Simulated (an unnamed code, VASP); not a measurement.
# Ti in VASP and in the unnamed code

```
Ti
1.0
     4.63061    0.00000    0.00000
    -2.31530    4.01022    0.00000
     0.00000    0.00000    2.74873
Ti
3
Direct
  0.00000 0.00000 0.00000
  0.33333 0.66667 0.50000
  0.66667 0.33333 0.50000
```

Alike in both runs: task single point; functional r2SCAN; k mesh 12 × 12 × 18; occupations gaussian, width 0.15 eV; no spin polarisation.

```csv
,VASP,unnamed code
version,VASP 6.6.1,unnamed code
potentials or method,"VASP PAW PBE potentials, release 64 (Ti_sv)","scalar-relativistic, plane waves, PAW"
plane-wave cutoff (eV),520,500
valence electrons in the cell,36,36
```

|  | VASP | unnamed code | unnamed code less VASP |
| --- | --- | --- | --- |
| gap on the k mesh at the Fermi level (eV) | none | none | - |
| pressure (GPa) | 0.7 | 0.3 | -0.42 |
| traceless stress, the component that is largest in VASP (GPa) | 5.92 | 5.93 | +0.009 |

VASP's potentials were made for PBE, not for r2SCAN. A gap of «none» marks a metal or a gap that the smearing closes. With one functional, cell and mesh, what is left measures potentials, basis and numerics.

Run times:

- unnamed code: 53 s of wall time on 1 thread of an Intel Xeon at 2.5 GHz (Skylake/Cascade Lake), started by `dft run input.yaml --threads 1 --pin off --max-ram 2560MiB --backend cpu --events-out ev --progress --plain --runs-dir out`.

Each time is that of a single run on a host shared with other jobs, which can slow it. A time includes anything else that the run computed. The unnamed code was a development build.
